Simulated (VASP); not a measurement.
# HfSiO4 (C2/c) in VASP: single point with LDA

Aim: the single point of HfSiO4 with LDA.

All numbers are computed with VASP 6.6.1; they aren't measurements. Logs are shortened: lines on timing, memory, paths and dates and some standing lists are left out, and cuts for length are marked.

### 1 The cell of the first run

The structure is monoclinic, space group C2/c (No. 15). The conventional cell has a = 6.015 Å, b = 9.400 Å, c = 5.580 Å, α = 90.00°, β = 122.61°, γ = 90.00°. Within 2.8 Å of Hf (site symmetry 2) lie 8 O at 2.14 to 2.28 Å. Si (site symmetry 2) has 4 O at 1.64 Å within 2.2 Å. Within 2.3 Å of O (site symmetry 1) lie 1 Si at 1.64 Å and 2 Hf at 2.14 to 2.28 Å. O (site symmetry 1) has 1 Si at 1.64 Å and 2 Hf at 2.14 to 2.27 Å within 2.3 Å.

### 2 Single point, LDA

Contents of INCAR:

```
SYSTEM = HfSiO4
PREC = Accurate ; ENCUT = 600
EDIFF = 1E-6 ; ISMEAR = -1
SIGMA = 0.01 ; LREAL = .False.
LASPH = .True. ; NELM = 120
ALGO = Normal ; ISIF = 2
LWAVE = .False. ; LCHARG = .False.
NBANDS = 94 ; GGA_COMPAT = .False.
```

Contents of KPOINTS:

```
Automatic mesh
0
Gamma
  1 1 1
  0.25 0.25 0.25
```

Contents of POSCAR:

```
HfSiO4
1.0
    6.6465279200      0.0000000000      0.0000000000
    0.0000000000      6.6465279200      0.0000000000
    0.0000000000      0.0000000000      6.0147349600
Hf Si O
4 4 16
Direct
   -0.0005291118      0.0005291118      0.0000000000
    0.4994708882      0.5005291118      0.5000000000
    0.0005291118      0.4994708882      0.2500000000
    0.5005291118     -0.0005291118      0.7500000000
   -0.0004019702      0.5004019702      0.7500000000
    0.4995980298      0.0004019702      0.2500000000
    0.0004019702     -0.0004019702      0.5000000000
    0.5004019702      0.4995980298      0.0000000000
    0.0007124003      0.8156834396      0.3185036426
    0.5007124003      0.3156834396      0.8185036426
    0.1839640676      0.5006454359      0.5691485930
    0.6839640676      0.0006454359      0.0691485930
    0.3156834396      0.0007124003      0.0685036426
    0.8156834396      0.5007124003      0.5685036426
    0.0006454359      0.1839640676      0.3191485930
    0.5006454359      0.6839640676      0.8191485930
    0.3160359324      0.4993545641      0.1808514070
    0.8160359324     -0.0006454359      0.6808514070
   -0.0007124003      0.6843165604      0.9314963574
    0.4992875997      0.1843165604      0.4314963574
   -0.0006454359      0.3160359324      0.9308514070
    0.4993545641      0.8160359324      0.4308514070
    0.1843165604     -0.0007124003      0.6814963574
    0.6843165604      0.4992875997      0.1814963574
```

Potentials or basis: VASP PAW LDA potentials, release 64 (Hf_pv, Si, O).

Run with:

```sh
$ cat potpaw_LDA.64/Hf_pv/POTCAR potpaw_LDA.64/Si/POTCAR potpaw_LDA.64/O/POTCAR > POTCAR
$ mpirun -np 1 vasp_std > vasp.out
```

OUTCAR:

```text
SYSTEM = HfSiO4
   PREC = Accurate
   ENCUT = 600
   EDIFF = 1E-6
   ISMEAR = -1
   LREAL = .False.
   LASPH = .True.
   NELM = 120
   ISIF = 2

 ion  position               nearest neighbor table
   1  0.999  0.001  0.000-  12 2.14  21 2.14  19 2.14  13 2.14  15 2.27  18 2.27   9 2.28  23 2.28
                             7 3.01   7 3.01   3 3.64   4 3.64   4 3.65   3 3.65
   2  0.499  0.501  0.500-  11 2.14  22 2.14  20 2.14  14 2.14  16 2.27  17 2.27  10 2.28  24 2.28
                             8 3.01   8 3.01   3 3.64   4 3.64   3 3.65   4 3.65
   3  0.001  0.499  0.250-  15 2.14  17 2.14   9 2.14  24 2.14  21 2.27  11 2.27  14 2.28  19 2.28
                             5 3.01   5 3.01   1 3.64   2 3.64   1 3.65   2 3.65
   4  0.501  0.999  0.750-  16 2.14  18 2.14  10 2.14  23 2.14  22 2.27  12 2.27  13 2.28  20 2.28
                             6 3.01   6 3.01   1 3.64   2 3.64   2 3.65   1 3.65
   5  1.000  0.500  0.750-  11 1.64  21 1.64  19 1.64  14 1.64   3 3.01   3 3.01
   6  0.500  0.000  0.250-  12 1.64  22 1.64  20 1.64  13 1.64   4 3.01   4 3.01
   7  0.000  1.000  0.500-  15 1.64  18 1.64   9 1.64  23 1.64   1 3.01   1 3.01
   8  0.500  0.500  0.000-  16 1.64  17 1.64  10 1.64  24 1.64   2 3.01   2 3.01
   9  0.001  0.816  0.319-   7 1.64   3 2.14   1 2.28
  10  0.501  0.316  0.819-   8 1.64   4 2.14   2 2.28
  11  0.184  0.501  0.569-   5 1.64   2 2.14   3 2.27
  12  0.684  0.001  0.069-   6 1.64   1 2.14   4 2.27
  13  0.316  0.001  0.069-   6 1.64   1 2.14   4 2.28
  14  0.816  0.501  0.569-   5 1.64   2 2.14   3 2.28
[... 8 lines left out ...]
  23  0.184  0.999  0.681-   7 1.64   4 2.14   1 2.28
  24  0.684  0.499  0.181-   8 1.64   3 2.14   2 2.28

  LATTYP: Found a simple tetragonal cell.
 ALAT       =     6.6465279200
 C/A-ratio  =     0.9049439094

  Lattice vectors:

 A1 = (   6.6465279200,   0.0000000000,   0.0000000000)
 A2 = (   0.0000000000,   6.6465279200,   0.0000000000)
 A3 = (   0.0000000000,   0.0000000000,   6.0147349600)

Analysis of symmetry for initial positions (statically):
=====================================================================
 Subroutine PRICEL returns following result:

  LATTYP: Found a body centered tetragonal cell.
 ALAT       =     6.6465279200
 C/A-ratio  =     0.9049439094

  Lattice vectors:

 A1 = (  -3.3232639600,  -3.3232639600,  -3.0073674800)
 A2 = (   3.3232639600,   3.3232639600,  -3.0073674800)
 A3 = (   3.3232639600,  -3.3232639600,   3.0073674800)

   2 primitive cells build up your supercell.

 Routine SETGRP: Setting up the symmetry group for a
 simple tetragonal supercell.

 Subroutine GETGRP returns: Found  4 space group operations
 (whereof  2 operations were pure point group operations)
 out of a pool of 16 trial point group operations.

The static configuration has the point symmetry C_2 .
 The point group associated with its full space group is C_2h.

Analysis of symmetry for dynamics (positions and initial velocities):
=====================================================================
 Subroutine PRICEL returns following result:

  LATTYP: Found a body centered tetragonal cell.
 ALAT       =     6.6465279200
 C/A-ratio  =     0.9049439094

  Lattice vectors:

 A1 = (  -3.3232639600,  -3.3232639600,  -3.0073674800)
 A2 = (   3.3232639600,   3.3232639600,  -3.0073674800)
 A3 = (   3.3232639600,  -3.3232639600,   3.0073674800)

   2 primitive cells build up your supercell.

 Routine SETGRP: Setting up the symmetry group for a
 simple tetragonal supercell.

 Subroutine GETGRP returns: Found  4 space group operations
 (whereof  2 operations were pure point group operations)
 out of a pool of 16 trial point group operations.

The dynamic configuration has the point symmetry C_2 .
 The point group associated with its full space group is C_2h.

 Subroutine INISYM returns: Found  4 space group operations
 (whereof  2 operations are pure point group operations),
 and found     2 'primitive' translations

----------------------------------------------------------------------------------------

                                     Primitive cell

  volume of cell :     132.8545

  direct lattice vectors                    reciprocal lattice vectors
    -3.323263960 -3.323263960 -3.007367480     0.000000000 -0.150454495 -0.166258365
[... 26 lines left out ...]
                 5           9
                 6          12
                 7          13
                 8          15
                 9          18
                10          19
                11          21
                12          23

----------------------------------------------------------------------------------------

 KPOINTS: Automatic mesh

Automatic generation of k-mesh.
 Grid dimensions read from file:
 generate k-points for:    1    1    1

 Generating k-lattice:

  Cartesian coordinates                     Fractional coordinates (reciprocal lattice)
     0.150454495  0.000000000  0.000000000     1.000000000  0.000000000  0.000000000
     0.000000000  0.150454495  0.000000000     0.000000000  1.000000000  0.000000000
     0.000000000  0.000000000  0.166258365     0.000000000  0.000000000  1.000000000

  Length of vectors
     0.150454495  0.150454495  0.166258365

  Shift w.r.t. Gamma in fractional coordinates (k-lattice)
     0.250000000  0.250000000  0.250000000

 Subroutine IBZKPT returns following result:
 ===========================================

 Found      3 irreducible k-points:

 Following reciprocal coordinates:
            Coordinates               Weight
  0.250000  0.250000  0.250000      2.000000
 -0.250000  0.250000  0.250000      4.000000
 -0.250000 -0.250000  0.250000      2.000000
   k-points           NKPTS =      3   k-points in BZ     NKDIM =      3   number of bands    NBANDS=     94
   number of dos      NEDOS =    301   number of ions     NIONS =     24
   total plane-waves  NPLWV = 139968
   dimension x,y,z NGX =    54 NGY =   54 NGZ =   48
   dimension x,y,z NGXF=   108 NGYF=  108 NGZF=   96
   ions per type =               4   4  16
   NGX,Y,Z   is equivalent  to a cutoff of  13.51, 13.51, 13.27 a.u.
   NGXF,Y,Z  is equivalent  to a cutoff of  27.01, 27.01, 26.53 a.u.
 SYSTEM =  HfSiO4
   PREC   = accura    normal or accurate (medium, high low for compatibility)
   ISTART =      0    job   : 0-new  1-cont  2-samecut
   ICHARG =      2    charge: 1-file 2-atom 10-const
   ISPIN  =      1    spin polarized calculation?
   LNONCOLLINEAR =      F non collinear calculations
   LSORBIT =      F    spin-orbit coupling
   LASPH  =      T    aspherical Exc in radial PAW
   ENCUT  =  600.0 eV  44.10 Ry    6.64 a.u.  13.27 13.27 12.01*2*pi/ulx,y,z
   NELM   =    120;   NELMIN=  2; NELMDL= -5     # of ELM steps
   EDIFF  = 0.1E-05   stopping-criterion for ELM
   LREAL  =      F    real-space projection
   EDIFFG = 0.1E-04   stopping-criterion for IOM
   NSW    =      0    number of steps for IOM
   IBRION =     -1    ionic relax: 0-MD 1-quasi-New 2-CG
   NFREE  =      0    steps in history (QN), initial steepest desc. (CG)
   ISIF   =      2    stress and relaxation
   ISYM   =      2    0-nonsym 1-usesym 2-fastsym
   POTIM  = 0.5000    time-step for ionic-motion
   TEBEG  =    0.0;   TEEND  =   0.0 temperature during run
   PSTRESS=    0.0 pullay stress
   NELECT =     152.0000    total number of electrons
   NUPDOWN=      -1.0000    fix difference up-down
   EMIN   =  10.00;   EMAX   =-10.00  energy-range for DOS
   EFERMI =   0.00;   METHOD = LEGACY
   ISMEAR =    -1;   SIGMA  =   0.01  broadening in eV -4-tet -1-fermi 0-gaus
   EFERMI_NEDOS =   21; number of points for ismear=-14 and -15
   IALGO  =     38    algorithm
   IMIX   =      4    mixing-type and parameters
     AMIX     =   0.40;   BMIX     =  1.00
     AMIX_MAG =   1.60;   BMIX_MAG =  1.00
  volume/ion in A,a.u.               =      11.07        74.71
  Fermi-wavevector in a.u.,A,eV,Ry     =   1.359004  2.568145 25.128478  1.846891
  Thomas-Fermi vector in A             =   2.485789
   LORBIT       =      0    0 simple, 1 ext, 2 COOP (PROOUT), +10 PAW based schemes
   GGA     = CA    functional components
   LHFCALC =     F    Hartree Fock is set to
   AEXX    =    0.0000 exact exchange contribution
   IVDW    =     0    specifies the selected vdW correction
   LEPSILON=     F    determine dielectric tensor
   LRPA    =     F    only Hartree local field effects (RPA)
 non-spin polarized calculation
  energy-cutoff  :      600.00
  volume of cell :      265.71
 maximum number of plane-waves:      8858
 NGX is ok and might be reduce to    54
   NGX = 27   NGY = 27   NGZ = 25

 number of electron     151.9999916 magnetization

 Free energy of the ion-electron system (eV)
  ---------------------------------------------------
  ext. energy  EPLUGINS =         0.00000000
  ---------------------------------------------------
  free energy    TOTEN  =      -237.60790168 eV

  energy without entropy =     -237.60790168  energy(sigma->0) =     -237.60790168

 E-fermi :   2.8732     XC(G=0): -11.4527

 val. band max:        2.6157716673   @ k =   0.2500   0.2500   0.2500
 cond. band min:       8.0444601512   @ k =   0.2500   0.2500   0.2500
 fundamental gap:      5.4286884838
 Fermi energy:         2.8731571909

 k-point     1 :       0.2500    0.2500    0.2500
  band No.  band energies     occupation
      1     -26.4454      2.00000
      2     -26.4439      2.00000
      3     -26.4324      2.00000
      4     -26.4146      2.00000
      5     -26.3912      2.00000
      6     -26.3745      2.00000
[... 262 lines left out ...]
     87       9.6326      0.00000
     88       9.7946      0.00000
 [bands above 88 left out]

------------------------ aborting loop because EDIFF is reached ----------------------------------------

  FORCE on cell =-STRESS in cart. coord.  units (eV):
  Direction    XX          YY          ZZ          XY          YZ          ZX
  --------------------------------------------------------------------------------------
  -------------------------------------------------------------------------------------
  Total      -21.1453938    -21.1453938    -22.5162881      0.0046666     -0.0097667     -0.0097667
  in kB     -127.5029400   -127.5029400   -135.7691872      0.0281389     -0.0588916     -0.0588915
  external PRESSURE =    -130.2583558 kB  Pullay stress =       0.0000000 kB

 VOLUME and BASIS-vectors are now :
 -----------------------------------------------------------------------------
  energy-cutoff  :      600.00
  volume of cell :      265.71
      direct lattice vectors                 reciprocal lattice vectors
     6.646527920  0.000000000  0.000000000     0.150454495  0.000000000  0.000000000
     0.000000000  6.646527920  0.000000000     0.000000000  0.150454495  0.000000000
     0.000000000  0.000000000  6.014734960     0.000000000  0.000000000  0.166258365

 POSITION                                       TOTAL-FORCE (eV/Angst)
 -----------------------------------------------------------------------------------
      6.64301      0.00352      0.00000         0.068166     -0.068166      0.000000
      3.31975      3.32678      3.00737         0.068166     -0.068166      0.000000
      0.00352      3.31975      1.50368        -0.068166      0.068166      0.000000
      3.32678      6.64301      4.51105        -0.068166      0.068166      0.000000
      6.64386      3.32594      4.51105        -0.035267      0.035267      0.000000
      3.32059      0.00267      1.50368        -0.035267      0.035267      0.000000
[... 16 lines left out ...]
      1.22507      6.64179      4.09902         0.030004      0.018622      0.213197
      4.54833      3.31853      1.09165         0.030004      0.018622      0.213197
 -----------------------------------------------------------------------------------
    total drift:                               -0.000000      0.000000     -0.000000

  FREE ENERGIE OF THE ION-ELECTRON SYSTEM (eV)
  ---------------------------------------------------
  free  energy   TOTEN  =      -237.6079016781 eV

  energy  without entropy=     -237.6079016781  energy(sigma->0) =     -237.60790168
```

It took 3.1 min on 1 thread of Intel Xeon 8481C, shared host; peak memory 0.33 GiB.

What came out:

```yaml
Free_energy: -237.6079 eV
Pressure: -13.0 GPa
Largest_force: 0.247 eV/Å
Band_gap_on_the_k_mesh: 5.43 eV
```

Forces in eV/Å, atoms in the order of the input:
```
Hf   0.068 -0.068  0.000
Hf   0.068 -0.068  0.000
Hf  -0.068  0.068  0.000
Hf  -0.068  0.068  0.000
Si  -0.035  0.035  0.000
Si  -0.035  0.035  0.000
Si   0.035 -0.035  0.000
Si   0.035 -0.035  0.000
O   -0.019 -0.030 -0.213
O   -0.019 -0.030 -0.213
O    0.066 -0.017 -0.238
O    0.066 -0.017 -0.238
O   -0.030 -0.019 -0.213
O   -0.030 -0.019 -0.213
O   -0.017  0.066 -0.238
O   -0.017  0.066 -0.238
O   -0.066  0.017  0.238
O   -0.066  0.017  0.238
O    0.019  0.030  0.213
O    0.019  0.030  0.213
O    0.017 -0.066  0.238
O    0.017 -0.066  0.238
O    0.030  0.019  0.213
O    0.030  0.019  0.213
```

Caveat: the cell stands under tension; spin-orbit coupling is left out, which moves the levels of the heavy elements; a shifted mesh leaves out Γ, where band edges can lie.
